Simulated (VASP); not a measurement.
A run of VASP 6.6.1:

File INCAR:

```
ALGO = Normal ; EDIFF = 1E-8
ENCUT = 600 ; GGA = PS
GGA_COMPAT = F ; IBRION = 8
ISIF = 2 ; ISMEAR = -1
LASPH = T ; LCHARG = F
LREAL = F ; LWAVE = F
NBANDS = 12 ; NELM = 120
NSW = 1 ; PREC = Accurate
SIGMA = 0.15
```

Contents of KPOINTS:

```
k-points
0
Gamma
  20 20 20
```

File POSCAR:

```
Cu
1.0
    0.0000000000      1.7820955838      1.7820955838
    1.7820955838      0.0000000000      1.7820955838
    1.7820955838      1.7820955838      0.0000000000
Cu
1
Direct
    0.0000000000      0.0000000000      0.0000000000
```

Potentials or basis: VASP PAW PBE potentials, release 64 (Cu).

The run is started by

```bash
$ cat potpaw_PBE.64/Cu/POTCAR > POTCAR
$ mpirun -np 1 vasp_std > vasp.out
```

Hardware: 1 thread of Intel Xeon 8481C, on a shared host.

Estimate the wall time of this run.

Run time: 3.4 min on 1 thread of Intel Xeon 8481C (shared host), peak memory 0.32 GiB. Counts: scf iterations 29, k points 256.
